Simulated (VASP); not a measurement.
Write the native input for VASP 6.6.1 that does the following.

```yaml
Task: relaxation of cell and atoms
Functional: PBEsol
Potentials_or_basis: VASP PAW PBE potentials, release 64 (Hf_pv)
Cutoff: 500 eV
k_mesh: 8 × 8 × 5
Occupations: methfessel-paxton, width 0.1 eV
Spin: no spin polarisation
Dipole_correction: no
Further_INCAR_settings: ALGO = Normal; EDIFF = 1e-07; IBRION = 2; EDIFFG = -0.03; NSW = 80; ISIF = 3
```

The structure of Hf lies in POSCAR:

```
Hf
1.0
    3.1967000000      0.0000000000      0.0000000000
   -1.5983500000      2.7684234083      0.0000000000
    0.0000000000      0.0000000000      5.0578000000
Hf
2
Direct
    0.3333330000      0.6666670000      0.2500000000
    0.6666670000      0.3333330000      0.7500000000
```

These files were run (other wordings do the same):

INCAR

```
ALGO = Normal
EDIFF = 1E-7
EDIFFG = -0.03
ENCUT = 500
GGA = PS
GGA_COMPAT = F
IBRION = 2
ISIF = 3
ISMEAR = 1
LASPH = T
LCHARG = F
LREAL = F
LWAVE = F
NELM = 120
NELMIN = 4
NSW = 80
PREC = Accurate
SIGMA = 0.1
```

KPOINTS

```
k-points
0
Gamma
  8 8 5
```

Potentials or basis: VASP PAW PBE potentials, release 64 (Hf_pv).

Command:

```sh
$ cat potpaw_PBE.64/Hf_pv/POTCAR > POTCAR
$ mpirun -np 1 vasp_std > vasp.out
```

It gave:

- Relaxed volume: 21.59 Å³/atom
- Relaxed cell: a = 3.159 Å, b = 3.159 Å, c = 4.997 Å, α = 90.00°, β = 90.00°, γ = 120.00°
- Space group after relaxing (to 0.1 Å): P6_3/mmc (No. 194)
- Energy gained by relaxing: 10.0 meV/atom
- Ionic steps: 3
- Pressure after relaxing: 0.0 GPa
- Band gap on the k mesh: zero (bands 10 and 11 overlap by 1.46 eV)

Caveat: the PAW data sets were made with another functional, which shifts forces and pressure a little; spin-orbit coupling is left out, which moves the levels of the heavy elements.

Wall time 34 s on 1 thread of AMD EPYC 7R43 64-Core Processor (Zen 3), on a shared host, peak memory 0.14 GiB.
